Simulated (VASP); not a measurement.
# SnTe (I4/mmm) in VASP: single point with HSE06

Aim: the single point of SnTe with HSE06.

Everything below comes from runs of VASP 6.6.1. Logs are shortened: lines on timing, memory, paths and dates and some standing lists are left out, and cuts for length are marked.

### 1 The cell of the first run

The structure is tetragonal, space group I4/mmm (No. 139). The conventional cell has a = 4.736 Å, b = 4.736 Å, c = 6.355 Å, α = 90.00°, β = 90.00°, γ = 90.00°. Within 4.2 Å of Sn (site symmetry 4/mmm) lie 6 Te at 3.18 to 3.35 Å. Within 4.2 Å of Te (site symmetry 4/mmm) lie 6 Sn at 3.18 to 3.35 Å.

### 2 Single point, HSE06 (epitaxial xy strain +5.0%)

The input, POSCAR:

```
SnTe
1.0
    0.0000000000      3.3488223045      3.1772744082
    3.3488223045      0.0000000000      3.1772744082
    3.3488223045      3.3488223045      0.0000000000
Sn Te
1 1
Direct
    0.0000000000      0.0000000000      0.0000000000
    0.5000000000      0.5000000000      0.5000000000
```

The input, INCAR.step1:

```
SYSTEM = SnTe
PREC = Accurate ; ENCUT = 520
EDIFF = 1E-5 ; ISMEAR = 0
SIGMA = 0.01 ; LREAL = .FALSE.
LASPH = .TRUE. ; NELM = 100
ALGO = Normal ; ISIF = 2
LWAVE = .TRUE. ; LCHARG = .FALSE.
GGA = PE ; NBANDS = 17
KPAR = 2
```

The input, INCAR.step2:

```
SYSTEM = SnTe
PREC = Accurate ; ENCUT = 520
EDIFF = 1E-6 ; ISMEAR = 0
SIGMA = 0.01 ; LREAL = .FALSE.
LASPH = .TRUE. ; NELM = 100
ALGO = Normal ; ISIF = 2
LWAVE = .FALSE. ; LCHARG = .FALSE.
GGA = PE ; LHFCALC = .TRUE.
HFSCREEN = 0.2079 ; PRECFOCK = Normal
ISTART = 1 ; NBANDS = 17
KPAR = 2
```

The input, KPOINTS:

```
regular mesh
0
G
  6 6 6
  0 0 0
```

Potentials or basis: VASP PAW PBE potentials, release 64 (Sn_d, Te).

On the command line:

```sh
$ cat potpaw_PBE.64/Sn_d/POTCAR potpaw_PBE.64/Te/POTCAR > POTCAR
$ cp INCAR.step1 INCAR
$ mpirun -np 2 vasp_std > vasp.out
$ cp INCAR.step2 INCAR
$ mpirun -np 2 vasp_std > vasp.out
```

OUTCAR:

```text
SYSTEM = SnTe
   PREC = Accurate
   ENCUT = 520
   EDIFF = 1E-6
   ISMEAR = 0
   LREAL = .FALSE.
   LASPH = .TRUE.
   NELM = 100
   ISIF = 2
   GGA = PE
   LHFCALC = .TRUE.
   HFSCREEN = 0.2079
   PRECFOCK = Normal
   ISTART = 1

 ion  position               nearest neighbor table
   1  0.000  0.000  0.000-   2 3.18   2 3.18   2 3.35   2 3.35   2 3.35   2 3.35
   2  0.500  0.500  0.500-   1 3.18   1 3.18   1 3.35   1 3.35   1 3.35   1 3.35

  LATTYP: Found a body centered tetragonal cell.
 ALAT       =     4.7359499210
 C/A-ratio  =     1.3417685834

  Lattice vectors:

 A1 = (   0.0000000000,  -3.3488223045,  -3.1772744082)
 A2 = (   0.0000000000,   3.3488223045,  -3.1772744082)
 A3 = (   3.3488223045,   0.0000000000,   3.1772744082)

Analysis of symmetry for initial positions (statically):
=====================================================================
 Subroutine PRICEL returns:
 Original cell was already a primitive cell.

 Routine SETGRP: Setting up the symmetry group for a
 body centered tetragonal supercell.

 Subroutine GETGRP returns: Found 16 space group operations
 (whereof 16 operations were pure point group operations)
 out of a pool of 16 trial point group operations.

The static configuration has the point symmetry D_4h.

Analysis of symmetry for dynamics (positions and initial velocities):
=====================================================================
 Subroutine PRICEL returns:
 Original cell was already a primitive cell.

 Routine SETGRP: Setting up the symmetry group for a
 body centered tetragonal supercell.

 Subroutine GETGRP returns: Found 16 space group operations
 (whereof 16 operations were pure point group operations)
 out of a pool of 16 trial point group operations.

The dynamic configuration has the point symmetry D_4h.

 Subroutine INISYM returns: Found 16 space group operations
 (whereof 16 operations are pure point group operations),
 and found     1 'primitive' translations

----------------------------------------------------------------------------------------

                                     Primitive cell

  volume of cell :      71.2638

  direct lattice vectors                    reciprocal lattice vectors
     0.000000000  3.348822305  3.177274408    -0.149306220  0.149306220  0.157367585
     3.348822305  0.000000000  3.177274408     0.149306220 -0.149306220  0.157367585
     3.348822305  3.348822305  0.000000000     0.149306220  0.149306220 -0.157367585
[... 92 lines left out ...]
   POTIM  = 0.5000    time-step for ionic-motion
   TEBEG  =    0.0;   TEEND  =   0.0 temperature during run
   PSTRESS=    0.0 pullay stress
   NELECT =      20.0000    total number of electrons
   NUPDOWN=      -1.0000    fix difference up-down
   EMIN   =  10.00;   EMAX   =-10.00  energy-range for DOS
   EFERMI =   0.00;   METHOD = LEGACY
   ISMEAR =     0;   SIGMA  =   0.01  broadening in eV -4-tet -1-fermi 0-gaus
   EFERMI_NEDOS =   21; number of points for ismear=-14 and -15
   IALGO  =     38    algorithm
   IMIX   =      1    mixing-type and parameters
     AMIX     =   0.40;   BMIX     =  1.00
     AMIX_MAG =   1.60;   BMIX_MAG =  1.00
  volume/ion in A,a.u.               =      35.63       240.46
  Fermi-wavevector in a.u.,A,eV,Ry     =   1.071836  2.025477 15.630827  1.148833
  Thomas-Fermi vector in A             =   2.207589
   LORBIT       =      0    0 simple, 1 ext, 2 COOP (PROOUT), +10 PAW based schemes
   GGA     = PE    functional components
   LHFCALC =     T    Hartree Fock is set to
   PRECFOCK=normal    Normal, Fast or Accurate (Low or Medium for compatibility)
   ENCUT4O =  -1.0   cutoff for four orbital integrals eV
   NKREDX  =     1    reduce k-point grid by
   NKREDY  =     1    reduce k-point grid by
   NKREDZ  =     1    reduce k-point grid by
   AEXX    =    0.2500 exact exchange contribution
   HFSCREEN=    0.2079 screening length (either q_TF or 0.3 A-1)
   HFSCREENC=   0.2079 screening length for correlation (either q_TF or 0.3 A-1)
   ENCUTFOCK=  -1.0 apply spherical cutoff to Coloumb kernel
   IVDW    =     0    specifies the selected vdW correction
   LEPSILON=     F    determine dielectric tensor
   LRPA    =     F    only Hartree local field effects (RPA)
 non-spin polarized calculation
 Gauss-broadening in eV      SIGMA  =   0.01
  energy-cutoff  :      520.00
  volume of cell :       71.26
 maximum number of plane-waves:      1940
 NGX is ok and might be reduce to    36

 number of electron      19.9999996 magnetization

 Free energy of the ion-electron system (eV)
  ---------------------------------------------------
  ext. energy  EPLUGINS =         0.00000000
  ---------------------------------------------------
  free energy    TOTEN  =        -8.90595293 eV

  energy without entropy =       -8.90595293  energy(sigma->0) =       -8.90595293

 E-fermi :   5.1984     XC(G=0):  -7.4670

 val. band max:        5.1469111801   @ k =   0.5000   0.0000   0.0000
 cond. band min:       5.5495294328   @ k =   0.5000   0.0000   0.0000
 fundamental gap:      0.4026182527
 Fermi energy:         5.1984415580

 k-point     1 :       0.0000    0.0000    0.0000
  band No.  band energies     occupation
      1     -19.0146      2.00000
      2     -19.0114      2.00000
      3     -18.9874      2.00000
      4     -18.9874      2.00000
      5     -18.9861      2.00000
      6      -7.9826      2.00000
[... 457 lines left out ...]
      4     -18.9879      2.00000
      5     -18.9814      2.00000
      6      -6.7578      2.00000
[... 9 lines left out ...]
     16      15.4657      0.00000
     17      15.7863      0.00000

 [... further k-points ...]

------------------------ aborting loop because EDIFF is reached ----------------------------------------

  FORCE on cell =-STRESS in cart. coord.  units (eV):
  Direction    XX          YY          ZZ          XY          YZ          ZX
  --------------------------------------------------------------------------------------
  -------------------------------------------------------------------------------------
  Total       -2.2139244     -2.2139244     -0.2143518      0.0000000      0.0000000      0.0000000
  in kB      -49.7742166    -49.7742166     -4.8191320      0.0000000      0.0000000      0.0000000
  external PRESSURE =     -34.7891884 kB  Pullay stress =       0.0000000 kB

 VOLUME and BASIS-vectors are now :
 -----------------------------------------------------------------------------
  energy-cutoff  :      520.00
  volume of cell :       71.26
      direct lattice vectors                 reciprocal lattice vectors
     0.000000000  3.348822305  3.177274408    -0.149306220  0.149306220  0.157367585
     3.348822305  0.000000000  3.177274408     0.149306220 -0.149306220  0.157367585
     3.348822305  3.348822305  0.000000000     0.149306220  0.149306220 -0.157367585

 POSITION                                       TOTAL-FORCE (eV/Angst)
 -----------------------------------------------------------------------------------
      0.00000      0.00000      0.00000        -0.000000      0.000000      0.000000
      3.34882      3.34882      3.17727         0.000000      0.000000     -0.000000
 -----------------------------------------------------------------------------------
    total drift:                                0.000000     -0.000000     -0.000001

  FREE ENERGIE OF THE ION-ELECTRON SYSTEM (eV)
  ---------------------------------------------------
  free  energy   TOTEN  =        -8.9059529341 eV

  energy  without entropy=       -8.9059529341  energy(sigma->0) =       -8.90595293
```

Wall time 60 min (2 MPI ranks of Intel Xeon Platinum 8488C (Sapphire Rapids), shared host); peak memory 0.35 GiB.

What came out:

```
Free energy            : -8.9060 eV
Pressure               : -3.5 GPa
Band gap on the k mesh : 0.40 eV
```

Levels at points of the mesh, in eV from the valence-band top:
```
           k point  band 6  band 7  band 8  band 9  band 10  band 11  band 12  band 13  band 14  band 15
(0.00, 0.00, 0.00)  -13.13   -5.41   -2.41   -1.81    -1.81     3.36     3.36     4.58     5.44     5.44
(0.50, 0.00, 0.00)  -12.01   -8.51   -1.74   -1.66     0.00     0.40     0.83     1.06     8.23     9.03
(0.50, 0.50, 0.00)  -11.63   -7.06   -5.34   -3.56    -3.56     3.01     4.98     4.98     6.92     9.49
(0.50, 0.00, 0.50)  -11.86   -6.79   -5.19   -3.77    -3.14     3.14     4.55     5.85     6.11     9.25
```

Caveat: the cell differs from its parent crystal (epitaxial xy strain +5.0%); the cell stands under tension; the PAW data sets were made with another functional, which shifts forces and pressure a little; spin-orbit coupling is left out, which moves the levels of the heavy elements.
